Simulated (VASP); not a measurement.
Runs of VASP 6.6.1 on KPt. The structure is that of space group P-6m2 (No. 187), or close to it. The cells are those of the table. 

| task | cell | cutoff (eV) | gap on the mesh (eV) | pressure (GPa) |
| --- | --- | --- | --- | --- |
| relaxation of cell and atoms | relaxed to 2 GPa from a = 3.001, b = 3.001, c = 5.346 Å, angles 90.0, 90.0, 120.0°, 2 atoms | 600 | none | 2.0 |
| single point | a = 2.785, b = 2.785, c = 5.021 Å, angles 90.0, 90.0, 120.0°, 2 atoms | 520 | none | (a) |
| relaxation of cell and atoms | relaxed to 5 GPa from a = 3.001, b = 3.001, c = 5.346 Å, angles 90.0, 90.0, 120.0°, 2 atoms | 600 | none | 5.1 |
| single point | a = 2.957, b = 2.957, c = 5.318 Å, angles 90.0, 90.0, 120.0°, 2 atoms | 520 | none | 0.3 |
| relaxation of cell and atoms | relaxed from a = 3.001, b = 3.001, c = 5.346 Å, angles 90.0, 90.0, 120.0°, 2 atoms | 600 | none | 0.0 |

Alike in all rows: level r2SCAN; potentials or basis VASP PAW PBE potentials, release 64 (Pt, K_sv); no spin polarisation; k mesh 10 × 10 × 5; smearing fermi-dirac 0.05 eV.

Q: Fill in the values left out.

A: (a) 20.8.

Caveats: the PAW data sets were made with another functional, which shifts forces and pressure a little; spin-orbit coupling is left out, which moves the levels of the heavy elements; the cell is relaxed towards a set pressure, so the run minimises the enthalpy, not the energy (at least some runs); the cell stands under pressure (at least some runs).

A k mesh can miss the band edges, and the runs leave out spin-orbit coupling on Pt.

A gap of «none» marks levels without a gap at the run's occupations.

Wall times with 2 atoms in the input: r2SCAN single point (2 runs), 73 to 87 s each; r2SCAN cell relaxation (3 runs), 4.2 to 4.7 min each. They ran on one MPI rank of Intel Xeon 6975P-C. Launch command: `mpirun -np 1 vasp_std > vasp.out`. This isn't a like-for-like benchmark. The hosts were shared with other jobs.
